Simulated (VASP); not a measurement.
Here is a VASP 6.6.1 calculation.

Contents of INCAR:

```
PREC     = Accurate       # precision mode
ENCUT    = 520            # plane-wave cutoff, eV
EDIFF    = 1E-6           # SCF threshold, eV
ISMEAR   = -1             # smearing method
SIGMA    = 0.1            # smearing width, eV
LREAL    = F              # projectors in reciprocal space
LASPH    = T              # aspherical terms in the spheres
NELM     = 60             # most SCF steps
ALGO     = Normal         # electronic algorithm
ISIF     = 2              # what is computed and relaxed
LWAVE    = F              # write WAVECAR
LCHARG   = F              # write CHGCAR
GGA      = PS             # functional
NBANDS   = 34             # bands
```

KPOINTS

```
regular mesh
0
Gamma
  16 16 5
```

The input POSCAR:

```
Mn
1.0
    2.5495621429      0.0000000000      0.0000000000
   -1.2747810714      2.2079855843      0.0000000000
    0.0000000000      0.0000000000      8.2224599959
Mn
4
Direct
    1.0000000000      0.0000000000      1.0000000000
    1.0000000000      0.0000000000      0.5000000000
    0.3333333333      0.6666666667      0.2500000000
    0.6666666667      0.3333333333      0.7500000000
```

Potentials or basis: VASP PAW PBE potentials, release 64 (Mn_pv).

Run with:

```sh
$ cat potpaw_PBE.64/Mn_pv/POTCAR > POTCAR
$ mpirun -np 1 vasp_std > vasp.out
```

**Question.** Predict the pressure.

**Answer.** -27.1 GPa.

**Question.** Estimate the band gap on the k mesh.

**Answer.** Zero (bands 26 and 27 overlap by 1.96 eV).

Stress tensor (GPa, compression positive):
```
-27.03   0.00   0.00
  0.00 -27.03   0.00
  0.00   0.00 -27.29
```

Caveat: the cell stands under tension; the PAW data sets were made with another functional, which shifts forces and pressure a little; the run has no spin polarisation. Spin polarisation is off, so any magnetic state and its effect on volume and gap are missing.

The PBEsol single point behind this (4 atoms in its input) took 3.6 min on one MPI rank of Intel Xeon 8259CL. The host was shared, so the time is rough.
